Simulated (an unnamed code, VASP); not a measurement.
**La in VASP and in the unnamed code**

```
La
1.0
     3.78100    0.00000    0.00000
    -1.89050    3.27444    0.00000
     0.00000    0.00000    6.12017
La
2
Direct
  0.33333 0.66667 0.25000
  0.66667 0.33333 0.75000
```

Change from the starting cell: volume scaled by 1.025.

Alike in both runs: task single point; functional PBE; k mesh 11 × 11 × 6; occupations fermi-dirac, width 0.05 eV; no spin polarisation.

```csv
,VASP,unnamed code
version,VASP 6.6.1,unnamed code
potentials or method,"VASP PAW PBE potentials, release 64 (La), cutoff 520 eV","all-electron LAPW, scalar-relativistic"
```

```tsv
	VASP	unnamed code	unnamed code less VASP
pressure (GPa)	-0.2	-0.2	+0.01
traceless stress, the component that is largest in VASP (GPa)	-0.17	-0.17	-0.003
```

The unnamed code ran all-electron here, and VASP with PAW potentials.

Neither program's run includes spin-orbit coupling.

Time and hardware:

|  | VASP | unnamed code |
| --- | --- | --- |
| wall time | not given | 20 s |
| run on | 1 core | 1 thread |
| processor | Intel Xeon Platinum 8375C (Ice Lake) | Arm Neoverse V1 |
| launch command | `mpirun -np 1 vasp_std > vasp.out` | `dft run input.yaml --threads 1 --pin off --max-ram 2048MiB --backend cpu --events-out ev --progress --plain --runs-dir out` |

Each time is that of a single run on a shared host, so it is rough. A time includes anything else that the run computed. The unnamed code was a development build. These times show the scale of the cost.
